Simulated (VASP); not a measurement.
Runs of VASP 6.6.1 on MgO. The structure is that of space group P6_3/mmc (No. 194), or close to it. The cells are those of the table. 

| cell | gap on the mesh (eV) | pressure (GPa) |
| --- | --- | --- |
| a = 3.433, b = 3.433, c = 4.133 Å, angles 90.0, 90.0, 120.0°, 4 atoms | 3.65 | 10.3 |
| a = 3.389, b = 3.389, c = 4.239 Å, angles 90.0, 90.0, 120.0°, 4 atoms | 3.62 | 10.6 |
| a = 3.389, b = 3.389, c = 4.186 Å, angles 90.0, 90.0, 120.0°, 4 atoms | 3.70 | 12.6 |
| a = 3.477, b = 3.477, c = 4.027 Å, angles 90.0, 90.0, 120.0°, 4 atoms | 3.69 | 11.1 |
| a = 3.433, b = 3.433, c = 4.186 Å, angles 90.0, 90.0, 120.0°, 4 atoms | 3.57 | 8.2 |
| a = 3.477, b = 3.477, c = 4.080 Å, angles 90.0, 90.0, 120.0°, 4 atoms | 3.61 | 8.6 |
| a = 3.521, b = 3.521, c = 4.027 Å, angles 90.0, 90.0, 120.0°, 4 atoms | 3.58 | (b) |
| a = 3.521, b = 3.521, c = 4.080 Å, angles 90.0, 90.0, 120.0°, 4 atoms | (a) | 4.9 |
| a = 3.433, b = 3.433, c = 4.239 Å, angles 90.0, 90.0, 120.0°, 4 atoms | 3.49 | 6.3 |
| a = 3.345, b = 3.345, c = 4.398 Å, angles 90.0, 90.0, 120.0°, 4 atoms | 3.52 | 10.4 |
| a = 3.389, b = 3.389, c = 4.292 Å, angles 90.0, 90.0, 120.0°, 4 atoms | 3.54 | 8.8 |
| a = 3.345, b = 3.345, c = 4.451 Å, angles 90.0, 90.0, 120.0°, 4 atoms | 3.44 | 9.1 |

Alike in all rows: task single point; level PBE; potentials or basis VASP PAW PBE potentials, release 64 (Mg, O); no spin polarisation; k mesh 9 × 9 × 6; cutoff (eV) 600; smearing gaussian 0.05 eV.

Task: Estimate the missing entries.

Result: (a) 3.50; (b) 7.3.

Caveats: the cell stands under pressure (at least some runs); the stress differs along the axes, from 5 to 13 GPa (at least some runs); the stress differs along the axes, from 9 to 14 GPa (at least some runs); the stress differs along the axes, from 8 to 18 GPa (at least some runs); the stress differs along the axes, from 7 to 13 GPa (at least some runs); the stress differs along the axes, from 3 to 15 GPa (at least some runs); the stress differs along the axes, from 2 to 10 GPa (at least some runs).

Timing: 12 timed runs behind this (PBE single point; inputs of 4 atoms) took 26 to 50 s of wall time each (median 33 s), on one MPI rank of Intel Xeon 8259CL. Launch command: `mpirun -np 1 vasp_std > vasp.out`. The hosts were shared with other jobs, which can slow a run.
